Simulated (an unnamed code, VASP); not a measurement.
## One calculation of MnO, two programs

```
Mn O
1.0
     0.00000    2.24418    2.24418
     2.24418    0.00000    2.24418
     2.24418    2.24418    0.00000
Mn O
1 1
Direct
  0.00000 0.00000 0.00000
  0.50000 0.50000 0.50000
```

Alike in both runs: task single point; functional RPBE; dispersion D4; k mesh 10 × 10 × 10; occupations gaussian, width 0.05 eV; collinear spin; Hubbard terms Mn d U = 3.9 eV.

|  | VASP | unnamed code |
| --- | --- | --- |
| version | VASP 6.6.1 | unnamed code |
| potentials or method | VASP PAW PBE potentials, release 64 (Mn_sv, O) | scalar-relativistic, plane waves, PAW |
| plane-wave cutoff (eV) | 700 | 420 |
| valence electrons in the cell | 21 | 21 |

|  | VASP | unnamed code | unnamed code less VASP |
| --- | --- | --- | --- |
| gap on the k mesh at the Fermi level (eV) | 0.17 | 0.10 | -0.071 |
| least direct gap on the mesh (eV) | 2.54 | 2.39 | -0.150 |
| pressure (GPa) | 0.1 | 2.8 | +2.71 |
| net moment per atom (μB) | 2.50 | 2.50 | 0.000 |
| size of the moment on the site where the two differ most (μB) | 4.52 | 4.31 | -0.206 |

VASP's potentials were made for PBE, not for RPBE. Site moments also hang on the region over which each program counts them. The programs project onto different local orbitals, so the same U acts differently, and such runs can settle in different states. The unnamed code's warnings: stability check not made.

Cost of the runs:

- unnamed code: 0.94 s of wall time on 4 threads of an Intel Xeon 6975P-C (Granite Rapids), started by `dft run input.yaml --threads 4 --pin off --max-ram 8192MiB --backend cpu --events-out ev --progress --plain --runs-dir out`.

Each run was timed once on a host shared with other jobs, which can slow it. A time includes anything else that the run computed. The unnamed code was a development build. These times show the scale of the cost.
